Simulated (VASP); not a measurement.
# MgS (F-43m) in VASP: a series of runs, part 2 of 2

VASP 6.6.1.

### Step 3. Single point, PBEsol

The input, INCAR:

```
SYSTEM = MgS
PREC = Accurate
ENCUT = 600
EDIFF = 1E-6
ISMEAR = 0
SIGMA = 0.1
LREAL = .FALSE.
LASPH = .TRUE.
NELM = 120
ALGO = Normal
ISIF = 2
LWAVE = .FALSE.
LCHARG = .FALSE.
GGA = PS
NBANDS = 16
GGA_COMPAT = .FALSE.
```

The input, KPOINTS:

```
regular mesh
0
G
  4 4 4
  0 0 0
```

The input, POSCAR:

```
MgS
1.0
    3.9962471112      0.0000000000      0.0000000000
    0.0000000000      5.6515469278      0.0000000000
    0.0000000000      0.0000000000      3.9962471753
Mg S
2 2
Direct
    0.0000000000      0.0000000000      0.0000000000
    0.5000000000      0.5000000000      0.4999970000
    0.5000000000      0.2500000000      0.0000000000
    0.0000000000      0.7500000000      0.4999970000
```

Potentials or basis: VASP PAW PBE potentials, release 64 (Mg, S).

Started as:

```console
cat potpaw_PBE.64/Mg/POTCAR potpaw_PBE.64/S/POTCAR > POTCAR
mpirun -np 1 vasp_std > vasp.out
```

OUTCAR:

```text
SYSTEM = MgS
   PREC = Accurate
   ENCUT = 600
   EDIFF = 1E-6
   ISMEAR = 0
   LREAL = .FALSE.
   LASPH = .TRUE.
   NELM = 120
   ISIF = 2
   GGA = PS

 ion  position               nearest neighbor table
   1  0.000  0.000  0.000-   4 2.45   3 2.45   3 2.45   4 2.45
   2  0.500  0.500  0.500-   3 2.45   4 2.45   4 2.45   3 2.45
   3  0.500  0.250  0.000-   2 2.45   1 2.45   1 2.45   2 2.45
   4  0.000  0.750  0.500-   1 2.45   2 2.45   2 2.45   1 2.45

  LATTYP: Found a simple tetragonal cell.
 ALAT       =     3.9962471112
 C/A-ratio  =     1.4142135785

  Lattice vectors:

 A1 = (  -3.9962471112,   0.0000000000,   0.0000000000)
 A2 = (   0.0000000000,   0.0000000000,   3.9962471753)
 A3 = (   0.0000000000,   5.6515469278,   0.0000000000)

Analysis of symmetry for initial positions (statically):
=====================================================================
 Subroutine PRICEL returns following result:

  LATTYP: Found a face centered cubic cell.
 ALAT       =     5.6515553955

  Lattice vectors:

 A1 = (  -1.9981235556,   2.8257734639,   1.9981355764)
 A2 = (   0.0000000000,   0.0000000000,   3.9962471753)
 A3 = (   1.9981235556,   2.8257734639,   1.9981115989)

   2 primitive cells build up your supercell.

 Routine SETGRP: Setting up the symmetry group for a
 simple tetragonal supercell.

 Subroutine GETGRP returns: Found  8 space group operations
 (whereof  8 operations were pure point group operations)
 out of a pool of 16 trial point group operations.

The static configuration has the point symmetry D_2d.

Analysis of symmetry for dynamics (positions and initial velocities):
=====================================================================
 Subroutine PRICEL returns following result:

  LATTYP: Found a face centered cubic cell.
 ALAT       =     5.6515553955

  Lattice vectors:
[... 125 lines left out ...]
   IMIX   =      4    mixing-type and parameters
     AMIX     =   0.40;   BMIX     =  1.00
     AMIX_MAG =   1.60;   BMIX_MAG =  1.00
  volume/ion in A,a.u.               =      22.56       152.27
  Fermi-wavevector in a.u.,A,eV,Ry     =   0.919653  1.737893 11.507294  0.845762
  Thomas-Fermi vector in A             =   2.044871
   LORBIT       =      0    0 simple, 1 ext, 2 COOP (PROOUT), +10 PAW based schemes
   GGA     = PS    functional components
   LHFCALC =     F    Hartree Fock is set to
   AEXX    =    0.0000 exact exchange contribution
   IVDW    =     0    specifies the selected vdW correction
   LEPSILON=     F    determine dielectric tensor
   LRPA    =     F    only Hartree local field effects (RPA)
 non-spin polarized calculation
 Gauss-broadening in eV      SIGMA  =   0.10
  energy-cutoff  :      600.00
  volume of cell :       90.26
 maximum number of plane-waves:      3080
 NGX is ok and might be reduce to    32

 number of electron      16.0000001 magnetization

 Free energy of the ion-electron system (eV)
  ---------------------------------------------------
  ext. energy  EPLUGINS =         0.00000000
  ---------------------------------------------------
  free energy    TOTEN  =       -17.82543023 eV

  energy without entropy =      -17.82543023  energy(sigma->0) =      -17.82543023

 E-fermi :   1.4989     XC(G=0):  -8.5963

 val. band max:        1.0397527514   @ k =   0.0000   0.0000   0.0000
 cond. band min:       4.3604815089   @ k =   0.0000   0.0000   0.0000
 fundamental gap:      3.3207287575
 Fermi energy:         1.4989378926

 k-point     1 :       0.0000    0.0000    0.0000
  band No.  band energies     occupation
      1     -10.2475      2.00000
      2      -9.3188      2.00000
      3      -1.8296      2.00000
      4      -0.0163      2.00000
      5      -0.0163      2.00000
      6       1.0391      2.00000
[... 319 lines left out ...]
      3      -1.2933      2.00000
      4      -1.2933      2.00000
      5      -0.8474      2.00000
      6      -0.8474      2.00000
[... 8 lines left out ...]
     15       9.4783      0.00000
     16       9.4783      0.00000

------------------------ aborting loop because EDIFF is reached ----------------------------------------

  FORCE on cell =-STRESS in cart. coord.  units (eV):
  Direction    XX          YY          ZZ          XY          YZ          ZX
  --------------------------------------------------------------------------------------
  -------------------------------------------------------------------------------------
  Total        0.0120171     -0.0709527      0.0120171      0.0000000      0.0000000      0.0000000
  in kB        0.2133226     -1.2595276      0.2133226      0.0000000      0.0000000      0.0000000
  external PRESSURE =      -0.2776275 kB  Pullay stress =       0.0000000 kB

 VOLUME and BASIS-vectors are now :
 -----------------------------------------------------------------------------
  energy-cutoff  :      600.00
  volume of cell :       90.26
      direct lattice vectors                 reciprocal lattice vectors
     3.996247111  0.000000000  0.000000000     0.250234776  0.000000000  0.000000000
     0.000000000  5.651546928  0.000000000     0.000000000  0.176942705  0.000000000
     0.000000000  0.000000000  3.996247175     0.000000000  0.000000000  0.250234772

 POSITION                                       TOTAL-FORCE (eV/Angst)
 -----------------------------------------------------------------------------------
      0.00000      0.00000      0.00000        -0.000000      0.000000      0.000000
      1.99812      2.82577      1.99811        -0.000000      0.000000      0.000000
      1.99812      1.41289      0.00000         0.000000     -0.000000     -0.000000
      0.00000      4.23866      1.99811        -0.000000     -0.000000      0.000000
 -----------------------------------------------------------------------------------
    total drift:                                0.000000      0.000001      0.006770

  FREE ENERGIE OF THE ION-ELECTRON SYSTEM (eV)
  ---------------------------------------------------
  free  energy   TOTEN  =       -17.8254302340 eV

  energy  without entropy=      -17.8254302340  energy(sigma->0) =      -17.82543023
```

It took 33 s on 1 thread of Intel Xeon 8481C, shared host; peak memory 0.23 GiB.

What came out:

```
Free energy            : -17.8254 eV
Pressure               : 0.0 GPa
Band gap on the k mesh : 3.32 eV
```

Levels at points of the mesh, in eV from the valence-band top:
| k point | band 4 | band 5 | band 6 | band 7 | band 8 | band 9 | band 10 | band 11 | band 12 | band 13 |
| --- | --- | --- | --- | --- | --- | --- | --- | --- | --- | --- |
| (0.00, 0.00, 0.00) | -1.06 | -1.06 | 0.00 | 0.00 | 0.00 | 3.32 | 3.70 | 5.55 | 7.88 | 7.88 |
| (0.50, 0.00, 0.00) | -2.48 | -1.43 | -1.43 | -0.35 | -0.35 | 6.27 | 6.27 | 6.71 | 6.71 | 7.90 |
| (0.00, 0.50, 0.00) | -1.79 | -0.58 | -0.58 | -0.58 | -0.58 | 5.03 | 5.03 | 6.44 | 6.44 | 8.31 |
| (0.50, 0.50, 0.00) | -3.20 | -0.33 | -0.33 | -0.33 | -0.33 | 5.01 | 5.01 | 7.55 | 7.55 | 7.55 |
| (0.50, 0.00, 0.50) | -2.87 | -1.06 | -1.06 | -1.06 | -1.06 | 3.70 | 3.70 | 5.55 | 5.55 | 11.08 |
| (0.50, 0.50, 0.50) | -2.33 | -1.89 | -1.89 | -1.37 | -1.37 | 5.39 | 5.39 | 7.91 | 7.91 | 8.07 |

Caveat: the PAW data sets were made with another functional, which shifts forces and pressure a little. A k mesh can miss the band edges.

### Step 4. Single point, PBEsol

The input, INCAR:

```
PREC     = Accurate       # precision mode
ENCUT    = 600            # plane-wave cutoff, eV
EDIFF    = 1E-6           # SCF threshold, eV
ISMEAR   = 0              # smearing method
SIGMA    = 0.02           # smearing width, eV
LREAL    = False          # projectors in reciprocal space
LASPH    = True           # aspherical terms in the spheres
NELM     = 120            # most SCF steps
ALGO     = Normal         # electronic algorithm
ISIF     = 2              # what is computed and relaxed
LWAVE    = False          # write WAVECAR
LCHARG   = False          # write CHGCAR
GGA      = PS             # functional
NBANDS   = 16             # bands
GGA_COMPAT= False
```

The input, KPOINTS:

```
regular mesh
0
Gamma
  6 4 6
```

The input, POSCAR:

```
MgS
1.0
    3.9962471432      0.0000000000      0.0000000000
    0.0000000000      5.6515469278      0.0000000000
    0.0000000000      0.0000000000      3.9962471432
Mg S
2 2
Direct
    0.0000000000      0.0000000000      0.0000000000
    0.5000000000      0.5000000000      0.5000000000
    0.5000000000      0.2500000000      0.0000000000
    0.0000000000      0.7500000000      0.5000000000
```

Potentials or basis: VASP PAW PBE potentials, release 64 (Mg, S).

Started as:

```console
cat potpaw_PBE.64/Mg/POTCAR potpaw_PBE.64/S/POTCAR > POTCAR
mpirun -np 1 vasp_std > vasp.out
```

OUTCAR:

```text
PREC = Accurate
   ENCUT = 600
   EDIFF = 1E-6
   ISMEAR = 0
   LREAL = False
   LASPH = True
   NELM = 120
   ISIF = 2
   GGA = PS

 ion  position               nearest neighbor table
   1  0.000  0.000  0.000-   3 2.45   4 2.45   4 2.45   3 2.45
   2  0.500  0.500  0.500-   3 2.45   4 2.45   3 2.45   4 2.45
   3  0.500  0.250  0.000-   1 2.45   2 2.45   2 2.45   1 2.45
   4  0.000  0.750  0.500-   1 2.45   2 2.45   1 2.45   2 2.45

  LATTYP: Found a simple tetragonal cell.
[... 671 lines left out ...]
  FORCE on cell =-STRESS in cart. coord.  units (eV):
  Direction    XX          YY          ZZ          XY          YZ          ZX
  --------------------------------------------------------------------------------------
  -------------------------------------------------------------------------------------
  Total       -0.0316772     -0.0360673     -0.0316772      0.0000000      0.0000000      0.0000000
  in kB       -0.5623218     -0.6402532     -0.5623218      0.0000000      0.0000000      0.0000000
  external PRESSURE =      -0.5882989 kB  Pullay stress =       0.0000000 kB

 VOLUME and BASIS-vectors are now :
 -----------------------------------------------------------------------------
  energy-cutoff  :      600.00
  volume of cell :       90.26
      direct lattice vectors                 reciprocal lattice vectors
     3.996247143  0.000000000  0.000000000     0.250234774  0.000000000  0.000000000
     0.000000000  5.651546928  0.000000000     0.000000000  0.176942705  0.000000000
     0.000000000  0.000000000  3.996247143     0.000000000  0.000000000  0.250234774

 POSITION                                       TOTAL-FORCE (eV/Angst)
 -----------------------------------------------------------------------------------
      0.00000      0.00000      0.00000        -0.000000      0.000000      0.000000
      1.99812      2.82577      1.99812        -0.000000      0.000000     -0.000000
      1.99812      1.41289      0.00000        -0.000000      0.000000      0.000000
      0.00000      4.23866      1.99812         0.000000      0.000000     -0.000000
 -----------------------------------------------------------------------------------
    total drift:                                0.000000      0.000000      0.000000

  FREE ENERGIE OF THE ION-ELECTRON SYSTEM (eV)
  ---------------------------------------------------
  free  energy   TOTEN  =       -17.8357587551 eV

  energy  without entropy=      -17.8357587551  energy(sigma->0) =      -17.83575876
```

Run time: 49 s. Hardware: 1 thread of Intel Xeon 8481C, shared host; peak memory 0.23 GiB.

What came out:

```
Free energy            : -17.8358 eV
Pressure               : -0.1 GPa
Band gap on the k mesh : 3.32 eV
```

Levels at points of the mesh, in eV from the valence-band top:
```tsv
k point	band 4	band 5	band 6	band 7	band 8	band 9	band 10	band 11	band 12	band 13
(0.00, 0.00, 0.00)	-1.06	-1.06	0.00	0.00	0.00	3.32	3.71	5.55	7.89	7.89
(0.50, 0.00, 0.00)	-2.48	-1.43	-1.43	-0.35	-0.35	6.28	6.28	6.71	6.71	7.90
(0.00, 0.50, 0.00)	-1.79	-0.58	-0.58	-0.58	-0.58	5.03	5.03	6.45	6.45	8.31
(0.50, 0.50, 0.00)	-3.20	-0.33	-0.33	-0.33	-0.33	5.01	5.01	7.55	7.55	7.55
(0.50, 0.00, 0.50)	-2.87	-1.06	-1.06	-1.06	-1.06	3.71	3.71	5.55	5.55	11.08
(0.50, 0.50, 0.50)	-2.33	-1.89	-1.89	-1.37	-1.37	5.39	5.39	7.92	7.92	8.08
```

Caveat: the PAW data sets were made with another functional, which shifts forces and pressure a little. A k mesh can miss the band edges.
